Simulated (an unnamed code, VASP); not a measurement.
In: VASP beside the unnamed code

The input INCAR:

```
SYSTEM = In
ALGO = Fast ; EDIFF = 1E-6
EDIFFG = -0.04 ; ENCUT = 600
GGA = PS ; IBRION = 2
ISIF = 3 ; ISMEAR = 0
LASPH = .True. ; LCHARG = .False.
LREAL = .False. ; LWAVE = .False.
NELM = 80 ; NSW = 90
PREC = Accurate ; SIGMA = 0.1
```

KPOINTS

```
k-points
0
Gamma
  6 6 6
  0 0 0
```

The input POSCAR:

```
In
1.0
    0.0000000000      3.1124791717      3.1124791717
    3.1124791717      0.0000000000      3.1124791717
    3.1124791717      3.1124791717      0.0000000000
In
2
Direct
    0.5000000000      0.5000000000      0.5000000000
    0.7500000000      0.7500000000      0.7500000000
```

Input for the unnamed code:

```yaml
crystal:
  lattice:
    - [0.0, 3.1124791717, 3.1124791717]
    - [3.1124791717, 0.0, 3.1124791717]
    - [3.1124791717, 3.1124791717, 0.0]
  atoms:
    - { symbol: In, position: [0.5, 0.5, 0.5] }
    - { symbol: In, position: [0.75, 0.75, 0.75] }
basis:
  ecutwfc: 420
kpoints:
  mp_grid: { grid: [6, 6, 6] }
hamiltonian:
  xc: pbesol
scf:
  occupations: { method: gaussian, width: 0.1 }
  lower_state_search: "off"
output:
  forces: true
  stress: true
  eigenvalues: true
relax:
  adjacent_minimum: "off"
  f_tol: 0.04
  max_steps: 70
  cell: { stress_tol: 0.4 }
```

Alike in both runs: task relaxation of cell and atoms; functional PBEsol; k mesh 6 × 6 × 6; occupations gaussian, width 0.1 eV; no spin polarisation.

```csv
,VASP,unnamed code
version,VASP 6.6.1,unnamed code
potentials or method,"VASP PAW PBE potentials, release 64 (In_d), cutoff 600 eV","scalar-relativistic, plane waves, PAW"
valence electrons in the cell,26,26
```

The unnamed code gave:

- gap on the k mesh at the Fermi level, each at its own relaxed structure (eV): none
- relaxed volume (Å³/atom): 35.44
- relaxed cell length with the largest relative difference (Å): 4.645

Which values does VASP return?

gap on the k mesh at the Fermi level, each at its own relaxed structure (eV): none; relaxed volume (Å³/atom): 35.83; relaxed cell length with the largest relative difference (Å): 4.662.

VASP's potentials were made for PBE, not for PBEsol. A gap of «none» marks a metal or a gap that the smearing closes.

Noted on VASP's run: the volume moved by over 15 %.
